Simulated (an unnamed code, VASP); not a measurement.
**Two plane-wave programs on Ru**

```
Ru
1.0
     2.29993    0.00000    0.00000
    -1.14996    2.69478    0.00000
     0.00000    0.00000    4.28190
Ru
2
Direct
  0.33333 0.66667 0.25000
  0.66667 0.33333 0.75000
```

Change from the starting cell: strain -0.1500 x Voigt [1, -1, 0, 0, 0, 0], atoms carried along.

Alike in both runs: task single point; functional PBEsol; k mesh 24 × 24 × 12; occupations gaussian, width 0.15 eV; no spin polarisation.

```csv
,VASP,unnamed code
version,VASP 6.6.1,unnamed code
potentials or method,"VASP PAW PBE potentials, release 64 (Ru_pv)","scalar-relativistic, plane waves, PAW"
plane-wave cutoff (eV),520,420
valence electrons in the cell,28,32
```

```tsv
	VASP	unnamed code	unnamed code less VASP
gap on the k mesh at the Fermi level (eV)	none	none	-
pressure (GPa)	28.6	28.2	-0.35
traceless stress, the component that is largest in VASP (GPa)	77.38	76.85	-0.533
rms of the force components (eV/Å)	0.366	0.363	-0.0035
```

VASP's potentials were made for PBE, not for PBEsol. Atom by atom the forces differ by 0.003 eV/Å (rms over components). A gap of «none» marks a metal or a gap that the smearing closes. Both programs put the cell under a high pressure, so it lies far from rest at this level. VASP's potentials hold 28 valence electrons a cell and the unnamed code's 32, so a difference there can come from the potentials and not from the codes.

How long it took:

- unnamed code: 54 s of wall time on 1 thread of an Intel Xeon at 2.5 GHz (Skylake/Cascade Lake), started by `dft run input.yaml --threads 1 --pin off --max-ram 2560MiB --backend cpu --events-out ev --progress --plain --runs-dir out`.

Each time is that of a single run on a shared host, so it is rough. A run may also have computed things that aren't shown. The unnamed code was a development build. These times show the scale of the cost.
